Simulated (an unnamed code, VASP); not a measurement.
**Si4O7: VASP beside the unnamed code**

INCAR

```
PREC = Accurate
ENCUT = 520
EDIFF = 1E-6
ISMEAR = 0
SIGMA = 0.05
LREAL = F
LASPH = T
NELM = 100
ALGO = Normal
ISIF = 2
LWAVE = F
LCHARG = T
LELF = T
LVHAR = T
NBANDS = 40
```

File KPOINTS:

```
regular mesh
0
Gamma
  6 6 6
```

POSCAR

```
Si4O7
1.0
    0.0000000000      4.1548619959     -2.6614337333
    0.0000000000     -4.1548619959     -2.6614337333
   -4.1548619959      0.0000000000      2.6614337333
Si O
4 7
Direct
    0.2500000000      0.7500000000      0.5000000000
    0.7500000000      0.2500000000      0.5000000000
    0.0000000000      0.0000000000      1.0000000000
    0.5000000000      0.5000000000      1.0000000000
    1.0000000000      0.3055647994      0.3055647994
    0.5555647994      0.7500000000      0.8055647994
    0.0555647994      0.2500000000      0.8055647994
    0.0000000000      0.6944352006      0.6944352006
    0.5000000000      0.0486088002      0.5486088002
    0.9444352006      0.7500000000      0.1944352006
    0.4444352006      0.2500000000      0.1944352006
```

Input for the unnamed code:

```yaml
crystal:
  lattice:
    - [0.0, 4.1548619959, -2.6614337333]
    - [0.0, -4.1548619959, -2.6614337333]
    - [-4.1548619959, 0.0, 2.6614337333]
  atoms:
    - { symbol: Si, position: [0.25, 0.75, 0.5] }
    - { symbol: Si, position: [0.75, 0.25, 0.5] }
    - { symbol: Si, position: [0.0, 0.0, 1.0] }
    - { symbol: Si, position: [0.5, 0.5, 1.0] }
    - { symbol: O, position: [1.0, 0.3055647994, 0.3055647994] }
    - { symbol: O, position: [0.5555647994, 0.75, 0.8055647994] }
    - { symbol: O, position: [0.0555647994, 0.25, 0.8055647994] }
    - { symbol: O, position: [0.0, 0.6944352006, 0.6944352006] }
    - { symbol: O, position: [0.5, 0.0486088002, 0.5486088002] }
    - { symbol: O, position: [0.9444352006, 0.75, 0.1944352006] }
    - { symbol: O, position: [0.4444352006, 0.25, 0.1944352006] }
basis:
  ecutwfc: 420
kpoints:
  mp_grid: { grid: [6, 6, 6] }
hamiltonian:
  xc: lda
  pseudopotentials: { kind: paw, paw: { folder: soft_1 } }
scf:
  occupations: { method: gaussian, width: 0.05 }
output:
  forces: true
  stress: true
  eigenvalues: true
  write_density: true
  write_potential: true
  elf: true
  volumetric_format: npy
```

Change from the starting cell: O vacancy; atom 9 moved 0.375 of the way to it and +0.000 Å across, host rigid.

Alike in both runs: task single point; functional LDA; k mesh 6 × 6 × 6; occupations gaussian, width 0.05 eV; no spin polarisation.

|  | VASP | unnamed code |
| --- | --- | --- |
| version | VASP 6.6.1 | unnamed code |
| potentials or method | VASP PAW LDA potentials, release 64 (Si, O), cutoff 520 eV | scalar-relativistic, plane waves, PAW |
| valence electrons in the cell | 58 | 58 |

The unnamed code gave:

* gap on the k mesh at the Fermi level (eV): 0.19
* least direct gap on the mesh (eV): 0.89
* rms of the force components (eV/Å): 4.834

**Question.** What did VASP give for the same quantities?

**Answer.** gap on the k mesh at the Fermi level (eV): 0.20; least direct gap on the mesh (eV): 0.91; rms of the force components (eV/Å): 4.729.

LDA's correlation is that of Perdew and Zunger in VASP and of Perdew and Wang (1992) in the unnamed code. Atom by atom the forces differ by 0.108 eV/Å (rms over components).

Run times:

- unnamed code: 7.3 s of wall time on 4 threads of an Arm Neoverse V1, started by `dft run input.yaml --threads 4 --pin off --max-ram 8192MiB --backend cpu --events-out ev --progress --plain --runs-dir out`.

Each time is that of a single run on a host shared with other jobs, which can slow it. A run may also have computed things that aren't shown. The unnamed code was a development build.
